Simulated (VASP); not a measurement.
Wanted: the native input for a VASP 6.6.1 run.

| Item | Value |
| --- | --- |
| Task | single point |
| Functional | PBE |
| Potentials or basis | VASP PAW PBE potentials, release 64 (Sb, Mn_pv) |
| Cutoff | 520 eV |
| k mesh | 7 × 7 × 5 |
| Occupations | gaussian, width 0.016 eV |
| Spin | collinear spin, ferromagnetic start |
| Starting moments | [0.0, 0.0, 4.0, 4.0] μB |
| Dipole correction | no |
| Further INCAR settings | ALGO = Normal; EDIFF = 1e-07; NBANDS = 30 |

The structure of MnSb lies in POSCAR:

```
MnSb
1.0
    4.1500000000      0.0000000000      0.0000000000
   -2.0750000000      3.5940054257      0.0000000000
    0.0000000000      0.0000000000      5.7800000000
Sb Mn
2 2
Direct
    0.6666666667      0.3333333333      0.7500000000
    0.3333333333      0.6666666667      0.2500000000
    0.0000000000      0.0000000000      0.5000000000
    0.0000000000      0.0000000000      0.0000000000
```

The input as run:

INCAR

```
  PREC = Accurate
  ENCUT = 520
  EDIFF = 1E-7
  ISMEAR = 0
  SIGMA = 0.016
  LREAL = False
  LASPH = True
  NELM = 150
  ALGO = Normal
  ISIF = 2
  LWAVE = False
  LCHARG = False
  ISPIN = 2
  MAGMOM = 0 0 4 4
  LORBIT = 11
  LMAXMIX = 4
  GGA = PE
  NBANDS = 30
```

KPOINTS

```
Automatic mesh
0
Gamma
  7 7 5
```

Potentials or basis: VASP PAW PBE potentials, release 64 (Sb, Mn_pv).

Command:

```console
$ cat potpaw_PBE.64/Sb/POTCAR potpaw_PBE.64/Mn_pv/POTCAR > POTCAR
$ mpirun -np 1 vasp_std > vasp.out
```

It gave:

```yaml
Pressure: -3.4 GPa
Net_moment: 6.68 μB per cell
Site_moments: Sb -0.13; Mn +3.39 μB
Valence_electrons_inside_the_program's_atomic_spheres: Sb 2.44; Mn 11.51
```

Caveat: the cell stands under tension; the run started ferromagnetic, and an antiferromagnetic order may lie lower in energy.

Run time: 65 s on 1 thread of Intel(R) Xeon(R) 6975P-C (Granite Rapids), on a shared host, peak memory 0.3 GiB.
